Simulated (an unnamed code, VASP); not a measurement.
Two plane-wave programs on Zn

The input INCAR:

```
SYSTEM = Zn
  PREC = Accurate
  ENCUT = 520
  EDIFF = 1E-6
  ISMEAR = -1
  SIGMA = 0.1
  LREAL = .False.
  LASPH = .True.
  NELM = 80
  ALGO = Normal
  ISIF = 2
  LWAVE = .False.
  LCHARG = .True.
  LELF = .True.
  LVHAR = .True.
  NBANDS = 12
```

Contents of KPOINTS:

```
Automatic mesh
0
Gamma
  16 16 16
  0 0 0
```

POSCAR

```
Zn
1.0
    0.0000000000      1.9419349195      1.9419349195
    1.9419349195      0.0000000000      1.9419349195
    1.9419349195      1.9419349195      0.0000000000
Zn
1
Direct
    0.0000000000      0.0000000000      0.0000000000
```

Input for the unnamed code:

```yaml
crystal:
  lattice:
    - [0.0, 1.9419349195, 1.9419349195]
    - [1.9419349195, 0.0, 1.9419349195]
    - [1.9419349195, 1.9419349195, 0.0]
  atoms:
    - { symbol: Zn, position: [0.0, 0.0, 0.0] }
hamiltonian:
  xc: lda
  pseudopotentials:
    kind: paw
    paw:
      Zn: "pseudopotentials/Zn.paw"
basis:
  ecutwfc: 420
  fft_grid_basis: typed
kpoints:
  mp_grid: { grid: [16, 16, 16], shift: [0, 0, 0] }
magnetization:
  spin_polarized: false
scf:
  occupations: { method: fermi_dirac, width: 0.1 }
  lower_state_search: "off"
output:
  stress: true
```

Alike in both runs: task single point; functional LDA; k mesh 16 × 16 × 16; occupations fermi-dirac, width 0.1 eV; no spin polarisation.

|  | VASP | unnamed code |
| --- | --- | --- |
| version | VASP 6.6.1 | unnamed code |
| potentials or method | VASP PAW LDA potentials, release 64 (Zn), cutoff 520 eV | plane waves (420 eV) with PAW, scalar-relativistic |
| valence electrons in the cell | 12 | 12 |

```tsv
	VASP	unnamed code	unnamed code less VASP
pressure (GPa)	-5.9	-6.5	-0.56
```

LDA's correlation is that of Perdew and Zunger in VASP and of Perdew and Wang (1992) in the unnamed code.
